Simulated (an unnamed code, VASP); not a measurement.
# One calculation of TiAl19, two programs

The input INCAR:

```
SYSTEM = TiAl19
PREC = Accurate
ENCUT = 400
EDIFF = 1E-6
ISMEAR = 1
SIGMA = 0.1
LREAL = .False.
LASPH = .True.
NELM = 120
ALGO = Normal
ISIF = 2
LWAVE = .False.
LCHARG = .False.
LDIPOL = .True.
IDIPOL = 3
DIPOL = 0.5 0.5 0.500
GGA = PE
NBANDS = 50
GGA_COMPAT = .False.
NELMDL = -8
```

File KPOINTS:

```
regular mesh
0
Gamma
  9 9 1
  0 0 0
```

The input POSCAR:

```
TiAl19
1.0
    5.7145624410      0.0000000000      0.0000000000
   -2.8572812707      4.9489562805      0.0000000000
    0.0000000000      0.0000000000     21.3318491343
Al Ti
19 1
Direct
    0.0000000000      0.0000000000      0.2812695684
    0.0000000000      0.5000000000      0.2812695684
    0.5000000000      1.0000000000      0.2812695684
    0.5000000000      0.5000000000      0.2812695684
    0.3333330000      0.1666670000      0.3906324282
    0.3333330000      0.6666670000      0.3906324282
    0.8333330000      0.1666670000      0.3906324282
    0.8333330000      0.6666670000      0.3906324282
    0.6666670000      0.8333330000      0.5000000000
    0.1666670000      0.3333330000      0.5000000000
    0.1666670000      0.8333330000      0.5000000000
    0.0000000000      0.5000000000      0.6093628597
    0.0000000000      0.0000000000      0.6093628597
    0.5000000000      0.5000000000      0.6093628597
    0.5000000000      0.0000000000      0.6093628597
    0.3333330000      0.6666670000      0.7187304316
    0.3333330000      0.1666670000      0.7187304316
    0.8333330000      0.6666670000      0.7187304316
    0.8333330000      0.1666670000      0.7187304316
    0.6666670000      0.3333330000      0.5000000000
```

Input for the unnamed code:

```yaml
crystal:
  lattice:
    - [5.714562441, 0.0, 0.0]
    - [-2.8572812707, 4.9489562805, 0.0]
    - [0.0, 0.0, 21.3318491343]
  atoms:
    - { symbol: Al, position: [0.0, 0.0, 0.2812695684] }
    - { symbol: Al, position: [0.0, 0.5, 0.2812695684] }
    - { symbol: Al, position: [0.5, 1.0, 0.2812695684] }
    - { symbol: Al, position: [0.5, 0.5, 0.2812695684] }
    - { symbol: Al, position: [0.333333, 0.166667, 0.3906324282] }
    - { symbol: Al, position: [0.333333, 0.666667, 0.3906324282] }
    - { symbol: Al, position: [0.833333, 0.166667, 0.3906324282] }
    - { symbol: Al, position: [0.833333, 0.666667, 0.3906324282] }
    - { symbol: Ti, position: [0.666667, 0.333333, 0.5] }
    - { symbol: Al, position: [0.666667, 0.833333, 0.5] }
    - { symbol: Al, position: [0.166667, 0.333333, 0.5] }
    - { symbol: Al, position: [0.166667, 0.833333, 0.5] }
    - { symbol: Al, position: [0.0, 0.5, 0.6093628597] }
    - { symbol: Al, position: [0.0, 0.0, 0.6093628597] }
    - { symbol: Al, position: [0.5, 0.5, 0.6093628597] }
    - { symbol: Al, position: [0.5, 0.0, 0.6093628597] }
    - { symbol: Al, position: [0.333333, 0.666667, 0.7187304316] }
    - { symbol: Al, position: [0.333333, 0.166667, 0.7187304316] }
    - { symbol: Al, position: [0.833333, 0.666667, 0.7187304316] }
    - { symbol: Al, position: [0.833333, 0.166667, 0.7187304316] }
basis:
  ecutwfc: 420
kpoints:
  mp_grid: { grid: [9, 9, 1] }
hamiltonian:
  xc: pbe
  pseudopotentials: { kind: paw, paw: { folder: soft_1 } }
scf:
  occupations: { method: methfessel_paxton, width: 0.1 }
  n_extra_bands: 12
  max_iter: 160
output:
  forces: true
  eigenvalues: true
  write_density: true
  write_potential: true
  elf: true
  volumetric_format: npy
efield:
  axis: 3
  dipole_correction: true
```

Alike in both runs: task single point; functional PBE; k mesh 9 × 9 × 1; occupations methfessel-paxton of order 1, width 0.1 eV; no spin polarisation.

```csv
,VASP,unnamed code
version,VASP 6.6.1,unnamed code
potentials or method,"VASP PAW PBE potentials, release 64 (Al, Ti_sv)","scalar-relativistic, plane waves, PAW"
plane-wave cutoff (eV),400,420
valence electrons in the cell,69,69
```

```tsv
	VASP	unnamed code	unnamed code less VASP
gap on the k mesh at the Fermi level (eV)	none	none	-
rms of the force components (eV/Å)	0.084	0.085	+0.0007
```

A gap of «none» marks a metal or a gap that the smearing closes. The unnamed code's warnings: structure snapped to symmetry, vacuum density over bound, xc potential rough in thin density.

How long it took:

- unnamed code: 11 s of wall time on 4 threads of an Intel Xeon Platinum 8375C (Ice Lake), started by `dft run input.yaml --threads 4 --pin off --max-ram 10240MiB --backend cpu --events-out ev --progress --plain --runs-dir out`.

Each time is that of a single run on a host shared with other jobs, which can slow it. A time includes anything else that the run computed. The unnamed code was a development build. These times show the scale of the cost.
